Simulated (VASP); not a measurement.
Crystal: Tc.

```
Tc
1.0
     3.85000    0.00000    0.00000
     0.00000    3.85000    0.00000
     0.00000    0.00000    3.85000
Tc
4
Direct
  0.00000 0.00000 0.00000
  0.00000 0.50000 0.50000
  0.50000 0.00000 0.50000
  0.50000 0.50000 0.00000
```

This isn't the form of Tc at room conditions, which is hcp.

```yaml
Program: VASP 6.6.1
Task: relaxation of cell and atoms
Functional: PBEsol
Potentials_or_basis: VASP PAW PBE potentials, release 64 (Tc_pv)
Cutoff: 500 eV
k_mesh: 5 × 5 × 5
Occupations: gaussian, width 0.05 eV
Spin: no spin polarisation
```

At the start: pressure -4.2 GPa; volume 14.27 Å³/atom.

Where does the relaxation end?

Over 3 steps the energy falls by 2.5 meV/atom and the volume is 14.08 Å³/atom (-1.3 %); space group Fm-3m (No. 225, to 0.1 Å) before and after.

Step by step:
```tsv
step	energy change (eV)	largest force (eV/Å)	pressure (GPa)	volume (Å³)
1	0.0000	0.0000	-4.23	57.07
2	0.0914	0.0000	14.65	54.01
3	-0.0102	0.0000	-0.08	56.32
```

Final structure:
```xyz
4
Lattice="3.8331 0.0000 0.0000 0.0000 3.8331 0.0000 0.0000 0.0000 3.8331" Properties=species:S:1:pos:R:3 pbc="T T T"
Tc    0.0000    0.0000    0.0000
Tc    0.0000    1.9166    1.9166
Tc    1.9166    0.0000    1.9166
Tc    1.9166    1.9166    0.0000
```

Caveat: the PAW data sets were made with another functional, which shifts forces and pressure a little.

Cost: the PBEsol cell relaxation behind this (4 atoms in its input) needed 76 s (wall time) on one MPI rank of Intel Xeon 8481C. Command: `mpirun -np 1 vasp_std > vasp.out`. The host was shared with other jobs.
